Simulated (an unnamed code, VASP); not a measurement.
## RuS2 in VASP and in the unnamed code

```
Ru S
1.0
     3.43759    0.00000    0.00000
    -1.71880    2.97704    0.00000
     0.00000    0.00000    5.15229
Ru S
1 2
Direct
  0.00000 0.00000 0.00000
  0.33333 0.66667 0.25373
  0.66667 0.33333 0.74627
```

Alike in both runs: functional PBE; k mesh 12 × 12 × 8; occupations gaussian, width 0.1 eV; collinear spin.

The unnamed code relaxed the structure, and its values are those at the end. VASP's run is a single point on that final structure, the one shown.

|  | VASP | unnamed code |
| --- | --- | --- |
| version | VASP 6.6.1 | unnamed code |
| potentials or method | VASP PAW PBE potentials, release 64 (Ru_pv, S) | scalar-relativistic, plane waves, PAW |
| plane-wave cutoff (eV) | 520 | 420 |
| valence electrons in the cell | 26 | 28 |

```csv
,VASP,unnamed code,unnamed code less VASP
gap on the k mesh at the Fermi level (eV),none,none,-
pressure (GPa),-0.2,0.0,+0.22
rms of the force components (eV/Å),0.007,0.001,-0.0063
net moment per atom (μB),0.25,0.25,-0.002
size of the moment on the site where the two differ most (μB),0.56,0.48,-0.073
```

Site moments also hang on the region over which each program counts them. A gap of «none» marks a metal or a gap that the smearing closes. The functional is the same, so the differences come from potentials, cutoffs and numerics. VASP's potentials hold 26 valence electrons a cell and the unnamed code's 28, so a difference there can come from the potentials and not from the codes.

How long it took:

- unnamed code: 81 s of wall time on 1 thread of an Intel Xeon at 2.5 GHz (Skylake/Cascade Lake), started by `dft run input.yaml --threads 1 --pin off --max-ram 2560MiB --backend cpu --events-out ev --progress --plain --runs-dir out`.

Each time is that of a single run on a shared host, so it is rough. The unnamed code's time covers its whole relaxation, of 2 steps. The unnamed code was a development build. These times show the scale of the cost.
